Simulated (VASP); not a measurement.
A run of VASP 6.6.1:

File INCAR:

```
SYSTEM = Zr
PREC = Accurate ; ENCUT = 520
EDIFF = 1E-6 ; ISMEAR = -1
SIGMA = 0.05 ; LREAL = .FALSE.
LASPH = .TRUE. ; NELM = 150
ALGO = Normal ; ISIF = 2
LWAVE = .FALSE. ; LCHARG = .TRUE.
ISPIN = 2 ; MAGMOM = 1 1
LORBIT = 11 ; LMAXMIX = 4
GGA = PE ; LELF = .TRUE.
LVHAR = .TRUE. ; NBANDS = 23
```

KPOINTS

```
regular mesh
0
G
  18 18 10
  0 0 0
```

POSCAR

```
Zr
1.0
    3.2340547919      0.0000000000      0.0000000000
   -1.6170273959      2.8007736070      0.0000000000
    0.0000000000      0.0000000000      5.1622106425
Zr
2
Direct
    0.3333333333      0.6666666667      0.2500000000
    0.6666666667      0.3333333333      0.7500000000
```

Potentials or basis: VASP PAW PBE potentials, release 64 (Zr_sv).

Run with:

```sh
$ cat potpaw_PBE.64/Zr_sv/POTCAR > POTCAR
$ mpirun -np 1 vasp_std > vasp.out
```

Hardware: 1 thread of Intel Xeon 8259CL, on a shared host.

Problem. Estimate the wall time of this run.

Solution. Wall time 12 min on 1 thread of Intel Xeon 8259CL (shared host), peak memory 0.39 GiB. Counts: scf iterations 13, k points 222.
